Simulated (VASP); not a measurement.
# LiAl15HN16 (a cell with a defect) in VASP: a series of runs, part 3 of 3

VASP 6.6.1.

### Step 5. Single point, PBE

Contents of INCAR:

```
SYSTEM = LiAl15HN16
PREC = Accurate
ENCUT = 650
EDIFF = 1E-6
ISMEAR = 0
SIGMA = 0.01
LREAL = Auto
LASPH = .True.
NELM = 120
ALGO = Normal
ISIF = 2
LWAVE = .False.
LCHARG = .False.
GGA = PE
NBANDS = 86
NELECT = 130.0
GGA_COMPAT = .False.
ISYM = -1
```

Contents of KPOINTS:

```
explicit points
1
Reciprocal
  0.25000000   0.25000000   0.25000000 1
```

Contents of POSCAR:

```
LiAl15HN16
1.0
    6.2595139102      0.0000000601      0.0000000000
   -3.1297570100      5.4208980298      0.0000000000
    0.0000000000      0.0000000000     10.0348065900
Al Li N H
15 1 16 1
Direct
    0.3278852461      0.1709487830      0.2427576860
    0.3305675107      0.1682952497      0.7506007914
    0.1637852407      0.3350693997      0.9961476566
    0.3297331464      0.6664402803      0.2547798633
    0.1546838356      0.8157683090      0.5046182091
    0.3300276967      0.6607137961      0.7488475315
    0.1645838975      0.8334003053      1.0003299583
    0.8323907505      0.1690746238      0.2546820513
    0.6836175165      0.3445480126      0.5046914459
    0.8379262837      0.1686288442      0.7489243596
    0.6655134019      0.3343742011      1.0003227209
    0.8305928467      0.6681871725      0.2507664725
    0.6611702914      0.8376185900      0.4998169596
    0.8304185725      0.6685909171      0.7518420891
    0.6634601366      0.8353015466      1.0013589272
    0.1682756696      0.3304595718      0.5032060865
    0.3504644320      0.1486433810      0.4319395423
    0.1639013169      0.3350768490      0.1872089631
    0.3315931307      0.1673345487      0.9423806769
    0.1679970456      0.3305463812      0.7016682659
    0.3354844403      0.6802517781      0.4386056655
    0.1636474799      0.8325560204      0.1887295781
    0.3312163569      0.6714227769      0.9408168021
    0.1647534818      0.8311176749      0.6928088887
    0.8183909240      0.1631936456      0.4385299048
    0.6662377047      0.3351000297      0.1887179463
    0.8273646122      0.1675693306      0.9408520369
    0.6678950857      0.3342284702      0.6928337313
    0.8290051041      0.6700510932      0.4404117050
    0.6655484157      0.8332551402      0.1897895908
    0.8295203446      0.6693624695      0.9409427523
    0.6660720714      0.8325302798      0.6918974063
    0.4454247283      0.0544919778      0.4048553009
```

Potentials or basis: VASP PAW PBE potentials, release 64 (Al, Li_sv, N, H).

Launch:

```sh
$ cat potpaw_PBE.64/Al/POTCAR potpaw_PBE.64/Li_sv/POTCAR potpaw_PBE.64/N/POTCAR potpaw_PBE.64/H/POTCAR > POTCAR
$ mpirun -np 1 vasp_std > vasp.out
```

OUTCAR:

```text
SYSTEM = LiAl15HN16
   PREC = Accurate
   ENCUT = 650
   EDIFF = 1E-6
   ISMEAR = 0
   LREAL = Auto
   LASPH = .True.
   NELM = 120
   ISIF = 2
   GGA = PE
   NELECT = 130.0
   ISYM = -1

 ion  position               nearest neighbor table
   1  0.328  0.171  0.243-  18 1.86  26 1.91  22 1.91  17 1.91  33 2.06   7 3.04  11 3.04   3 3.05
                             8 3.10   4 3.10  12 3.13  12 3.13   4 3.17   8 3.17   5 3.26   9 3.26
   2  0.331  0.168  0.751-  20 1.83  24 1.92  28 1.92  19 1.92   3 3.06   6 3.08  10 3.08   7 3.09
                            11 3.09   5 3.12   9 3.12  14 3.13  14 3.13  10 3.17   6 3.18
   3  0.164  0.335  0.996-  19 1.90  23 1.91  27 1.91  18 1.92   6 3.05  10 3.05   1 3.05   2 3.06
                            11 3.12   7 3.12  15 3.13  15 3.13   7 3.14  11 3.14   8 3.16   4 3.16
   4  0.330  0.666  0.255-  21 1.85  22 1.92  18 1.92  30 1.93  13 3.05   5 3.06   1 3.10   8 3.11
                            15 3.12   7 3.12  12 3.13  12 3.13   8 3.15   3 3.16   1 3.17
   5  0.155  0.816  0.505-  21 1.84  29 1.88  24 1.89  17 1.95  33 1.96   9 2.95   6 3.04  14 3.04
                             4 3.06  12 3.10  13 3.10   2 3.12  13 3.16   1 3.26   9 3.31
   6  0.330  0.661  0.749-  20 1.85  24 1.90  32 1.91  23 1.93   5 3.04   3 3.05  13 3.08  10 3.08
                             2 3.08  14 3.11  15 3.11   7 3.12  14 3.15   2 3.18  10 3.18
   7  0.165  0.833  0.000-  23 1.88  22 1.89  19 1.90  31 1.91   1 3.04  14 3.08   2 3.09  12 3.10
                            15 3.12   3 3.12   6 3.12  11 3.12   4 3.12  11 3.14  15 3.14   3 3.14
   8  0.832  0.169  0.255-  25 1.85  26 1.92  18 1.92  30 1.93  13 3.05   9 3.06   1 3.10   4 3.11
                            15 3.12  11 3.12  12 3.13  12 3.13   4 3.15   3 3.16   1 3.17
   9  0.684  0.345  0.505-  25 1.84  29 1.88  28 1.89  33 1.95  17 1.96   5 2.95  10 3.04  14 3.04
                             8 3.06  12 3.10  13 3.11   2 3.12  13 3.16   1 3.26   5 3.31
  10  0.838  0.169  0.749-  20 1.85  28 1.90  32 1.91  27 1.93   9 3.04   3 3.05  13 3.08   6 3.08
                             2 3.08  14 3.11  15 3.11  11 3.12  14 3.15   2 3.17   6 3.18
  11  0.666  0.334  0.000-  27 1.88  26 1.89  19 1.90  31 1.91   1 3.04  14 3.08   2 3.09  12 3.10
                             3 3.12  15 3.12  10 3.12   8 3.12   7 3.12   7 3.14  15 3.14   3 3.14
  12  0.831  0.668  0.251-  30 1.89  29 1.90  22 1.91  26 1.91  15 3.09   9 3.10   5 3.10  11 3.10
                             7 3.10  13 3.10   4 3.13   8 3.13   8 3.13   4 3.13   1 3.13   1 3.13
  13  0.661  0.838  0.500-  25 1.87  21 1.87  29 1.91  32 1.93   4 3.05   8 3.05   6 3.08  10 3.08
                            12 3.10   5 3.10   9 3.11  14 3.12   9 3.16   5 3.16
  14  0.830  0.669  0.752-  32 1.88  31 1.90  24 1.91  28 1.91   9 3.04   5 3.04   7 3.08  11 3.08
                            15 3.09  10 3.11   6 3.11  13 3.12   2 3.13   2 3.13   6 3.15  10 3.15
[... 181 lines left out ...]
  ext. energy  EPLUGINS =         0.00000000
  ---------------------------------------------------
  free energy    TOTEN  =      -232.23361428 eV

  energy without entropy =     -232.23361428  energy(sigma->0) =     -232.23361428

 E-fermi :   6.1371     XC(G=0): -10.8074

 val. band max:        5.9931931729   @ k =   0.2500   0.2500   0.2500
 cond. band min:      11.0490500324   @ k =   0.2500   0.2500   0.2500
 fundamental gap:      5.0558568595
 Fermi energy:         6.1370665631

 k-point     1 :       0.2500    0.2500    0.2500
  band No.  band energies     occupation
      1     -36.4810      2.00000
      2      -9.7333      2.00000
      3      -8.8500      2.00000
      4      -8.4264      2.00000
      5      -8.2358      2.00000
      6      -8.1900      2.00000
[... 69 lines left out ...]
     76      12.6638      0.00000
     77      12.8151      0.00000
 [bands above 77 left out]

------------------------ aborting loop because EDIFF is reached ----------------------------------------

  FORCE on cell =-STRESS in cart. coord.  units (eV):
  Direction    XX          YY          ZZ          XY          YZ          ZX
  --------------------------------------------------------------------------------------
  -------------------------------------------------------------------------------------
  Total       13.4812020      5.6621077     19.8680817     -6.8533384     -0.1813917      0.8994076
  in kB       63.4334513     26.6420631     93.4858034    -32.2471918     -0.8535069      4.2320060
  external PRESSURE =      61.1871059 kB  Pullay stress =       0.0000000 kB

 VOLUME and BASIS-vectors are now :
 -----------------------------------------------------------------------------
  energy-cutoff  :      650.00
  volume of cell :      340.50
      direct lattice vectors                 reciprocal lattice vectors
     6.259513910  0.000000060  0.000000000     0.159756813  0.092235641  0.000000000
    -3.129757010  5.420898030  0.000000000    -0.000000002  0.184471279  0.000000000
     0.000000000  0.000000000 10.034806590     0.000000000  0.000000000  0.099653141

 POSITION                                       TOTAL-FORCE (eV/Angst)
 -----------------------------------------------------------------------------------
      1.51737      0.92670      2.43603         0.005169     -0.005979      0.006691
      1.54247      0.91231      7.53213        -0.000501      0.001791     -0.000637
     -0.02347      1.81638      9.99615         0.006205      0.004462     -0.007855
     -0.02183      3.61270      2.55667         0.005178      0.004316      0.001395
     -1.58491      4.42220      5.06375        -0.008840     -0.016459      0.008777
     -0.00206      3.58166      7.51454         0.001207      0.008652      0.007837
[... 25 lines left out ...]
      1.56367      4.51306      6.94306         0.000674     -0.000293     -0.005703
      2.61760      0.29540      4.06264         0.020881     -0.020692     -0.002401
 -----------------------------------------------------------------------------------
    total drift:                                0.013768     -0.017781      0.003782

  FREE ENERGIE OF THE ION-ELECTRON SYSTEM (eV)
  ---------------------------------------------------
  free  energy   TOTEN  =      -232.2336142812 eV

  energy  without entropy=     -232.2336142812  energy(sigma->0) =     -232.23361428
```

OSZICAR:

```text
N       E                     dE             d eps       ncg     rms          rms(c)
DAV:   1     0.696568098369E+03    0.69657E+03   -0.68421E+04   172   0.166E+03
DAV:   2    -0.195343860035E+03   -0.89191E+03   -0.85753E+03   226   0.325E+02
DAV:   3    -0.267793413308E+03   -0.72450E+02   -0.72015E+02   216   0.107E+02
DAV:   4    -0.269995609903E+03   -0.22022E+01   -0.21959E+01   264   0.164E+01
DAV:   5    -0.270103395856E+03   -0.10779E+00   -0.10776E+00   240   0.247E+00    0.341E+01
DAV:   6    -0.232152261260E+03    0.37951E+02   -0.15965E+02   200   0.388E+01    0.118E+01
DAV:   7    -0.232414955229E+03   -0.26269E+00   -0.65084E+00   216   0.906E+00    0.826E+00
DAV:   8    -0.232264091228E+03    0.15086E+00   -0.85467E-01   200   0.369E+00    0.199E+00
DAV:   9    -0.232228476874E+03    0.35614E-01   -0.14112E-01   216   0.180E+00    0.786E-01
DAV:  10    -0.232232821120E+03   -0.43442E-02   -0.10354E-01   200   0.100E+00    0.485E-01
DAV:  11    -0.232233232796E+03   -0.41168E-03   -0.18394E-02   216   0.523E-01    0.236E-01
DAV:  12    -0.232233541927E+03   -0.30913E-03   -0.52808E-03   200   0.333E-01    0.527E-02
DAV:  13    -0.232233634219E+03   -0.92292E-04   -0.11759E-03   224   0.130E-01    0.523E-02
DAV:  14    -0.232233613657E+03    0.20562E-04   -0.16196E-04   216   0.467E-02    0.276E-02
DAV:  15    -0.232233613647E+03    0.96170E-08   -0.57605E-05   224   0.273E-02    0.116E-02
DAV:  16    -0.232233614525E+03   -0.87832E-06   -0.15898E-05   232   0.177E-02    0.566E-03
DAV:  17    -0.232233614281E+03    0.24414E-06   -0.35763E-06   184   0.744E-03
   1 F= -.23223361E+03 E0= -.23223361E+03  d E =-.715173E-92
```

stdout:

```text
POSCAR found type information on POSCAR AlLiN H
 POSCAR found :  4 types and      33 ions
 scaLAPACK will be used
 LDA part: xc-table for (Slater+PW92), standard interpolation
 POSCAR, INCAR and KPOINTS ok, starting setup
 FFT: planning ... GRIDC
 FFT: planning ... GRID_SOFT
 FFT: planning ... GRID
 WAVECAR not read
 entering main loop
 the old and the new charge density differ
 old charge density:   129.00000 new  130.00000
    0.341E+01
```

Run time: 1.8 min. Hardware: 1 thread of AMD EPYC 7R43 (Zen 3), shared host; peak memory 0.49 GiB.

Results:

* Free energy: -232.2336 eV
* Largest force: 0.043 eV/Å

Forces in eV/Å, atoms in the order of the input:
```
Al   0.005 -0.006  0.007
Al  -0.001  0.002 -0.001
Al   0.006  0.004 -0.008
Al   0.005  0.004  0.001
Al  -0.009 -0.016  0.009
Al   0.001  0.009  0.008
Al  -0.001 -0.007 -0.003
Al   0.004 -0.001  0.005
Al   0.000  0.003  0.004
Al   0.000  0.005  0.004
Al   0.009 -0.005  0.001
Al  -0.003  0.001 -0.007
Al   0.008  0.003  0.001
Al  -0.006  0.000  0.000
Al   0.005 -0.004 -0.001
Li   0.019 -0.014 -0.016
N   -0.032  0.029  0.002
N   -0.002 -0.001  0.002
N   -0.001  0.000 -0.003
N   -0.006  0.003  0.017
N   -0.004  0.016 -0.002
N   -0.001 -0.003  0.001
N   -0.002  0.001 -0.002
N    0.003  0.002 -0.005
N   -0.011 -0.003 -0.003
N   -0.001 -0.001  0.000
N   -0.003  0.000 -0.001
N    0.000 -0.003 -0.003
N   -0.004  0.004  0.000
N    0.000 -0.002  0.000
N   -0.002  0.001  0.000
N    0.001  0.000 -0.006
H    0.021 -0.021 -0.002
```

Caveat: the cell carries a net charge on a neutralising background, which shifts energy and pressure; the cell is charged against a uniform background, so pressure and absolute levels hang on convention.
